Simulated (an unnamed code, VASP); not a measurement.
Given: the input of a run of VASP 6.6.1 on EuS.

File POSCAR:

```
EuS
1.0
    0.0000000000      2.9382450654      2.9382450654
    2.9382450654      0.0000000000      2.9382450654
    2.9382450654      2.9382450654      0.0000000000
Eu S
1 1
Direct
    0.0000000000      0.0000000000      0.0000000000
    0.5000000000      0.5000000000      0.5000000000
```

INCAR.step1

```
PREC = Accurate
ENCUT = 800
ISMEAR = -1
SIGMA = 0.05
LREAL = False
LASPH = True
NELM = 200
ISPIN = 2
MAGMOM = 7 0
LMAXMIX = 6
NBANDS = 22
GGA = PE
ALGO = Normal
EDIFF = 1E-5
LWAVE = True
LCHARG = False
GGA_COMPAT = False
```

Contents of INCAR.step2:

```
PREC = Accurate
ENCUT = 800
EDIFF = 1E-6
ISMEAR = -1
SIGMA = 0.05
LREAL = False
LASPH = True
NELM = 200
ALGO = Normal
ISIF = 2
LWAVE = False
LCHARG = False
ISPIN = 2
MAGMOM = 7 0
LORBIT = 11
LMAXMIX = 6
METAGGA = R2SCAN
LMIXTAU = True
NBANDS = 22
ISTART = 1
GGA_COMPAT = False
```

KPOINTS

```
regular mesh
0
Gamma
  8 8 8
```

Potentials or basis: VASP PAW PBE potentials, release 64 (Eu, S).

Command:

```sh
$ cat potpaw_PBE.64/Eu/POTCAR potpaw_PBE.64/S/POTCAR > POTCAR
$ cp INCAR.step1 INCAR
$ mpirun -np 1 vasp_std > vasp.out
$ cp INCAR.step2 INCAR
$ mpirun -np 1 vasp_std > vasp.out
```

**Question.** Set up the same calculation for the unnamed code. Potentials there: unnamed-code PAW.

**Answer.** As run (the cutoff follows the program's own potentials):

Contents of input.yaml:

```yaml
crystal:
  lattice:
    - [0.0, 2.9382450654, 2.9382450654]
    - [2.9382450654, 0.0, 2.9382450654]
    - [2.9382450654, 2.9382450654, 0.0]
  atoms:
    - { symbol: Eu, position: [0.0, 0.0, 0.0], spin: 7.0 }
    - { symbol: S, position: [0.5, 0.5, 0.5] }
hamiltonian:
  xc: r2scan
  pseudopotentials: { kind: paw }
magnetization:
  spin_polarized: true
kpoints:
  mp_grid: { grid: [8, 8, 8] }
scf:
  occupations: { method: fermi_dirac, width: 0.05 }
output:
  forces: true
  stress: true
  eigenvalues: true
```

Potentials or basis: unnamed-code PAW.

The run is started by

```console
$ dft run input.yaml --threads 2 --pin off --max-ram 5632MiB --backend cpu --events-out ev --progress --plain --runs-dir out
```

Both were run:

|  | VASP | unnamed code | unnamed code less VASP |
| --- | --- | --- | --- |
| gap on the k mesh at the Fermi level (eV) | none | none | - |
| pressure (GPa) | -0.5 | -0.1 | +0.40 |
| net moment per atom (μB) | 3.49 | 3.49 | +0.002 |
| size of the moment on the site where the two differ most (μB) | 6.52 | 6.79 | +0.269 |

VASP's potentials were made for PBE, not for r2SCAN. Site moments also hang on the region over which each program counts them. A gap of «none» marks a metal or a gap that the smearing closes.

Spin-orbit coupling is off throughout. Noted on the unnamed code's run: the magnetic or orbital state may not be the lowest.

How long it took:

- unnamed code: 6.2 s of wall time on 2 threads of an Intel Xeon at 2.8 GHz (Skylake/Cascade Lake), started by `dft run input.yaml --threads 2 --pin off --max-ram 5632MiB --backend cpu --events-out ev --progress --plain --runs-dir out`.

Each run was timed once on a host shared with other jobs, which can slow it. A time includes anything else that the run computed. The unnamed code was a development build. These times show the scale of the cost.
